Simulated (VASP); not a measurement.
Ba, 2 atoms in the cell. The cell holds a slab with vacuum, 2 atoms: a = 4.572 Å, b = 4.572 Å, c = 17.733 Å, α = 90.00°, β = 90.00°, γ = 60.00°. 

| Property | Result |
| --- | --- |
| Program | VASP 6.6.1 |
| Task | single point |
| Functional | LDA |
| Potentials or basis | VASP PAW LDA potentials, release 64 (Ba_sv) |
| Cutoff | 520 eV |
| k mesh | 4 × 4 × 1 |
| Occupations | methfessel-paxton, width 0.1 eV |
| Spin | no spin polarisation |
| Dipole correction | yes |
| Further INCAR settings | ALGO = Normal; EDIFF = 1e-06; NBANDS = 17 |

Potentials or basis: VASP PAW LDA potentials, release 64 (Ba_sv).

Launch:

```console
$ cat potpaw_LDA.64/Ba_sv/POTCAR > POTCAR
$ mpirun -np 1 vasp_std > vasp.out
```

Hardware: 1 thread of Intel(R) Xeon(R) Platinum 8259CL CPU @ 2.50GHz (Skylake/Cascade Lake), with other jobs on the host.

Q: How long does it take, and how much memory?

A: It took 54 s on 1 thread of Intel(R) Xeon(R) Platinum 8259CL CPU @ 2.50GHz (Skylake/Cascade Lake), with other jobs on the host, peak memory 0.31 GiB. Counts: scf iterations 19, k points 4.
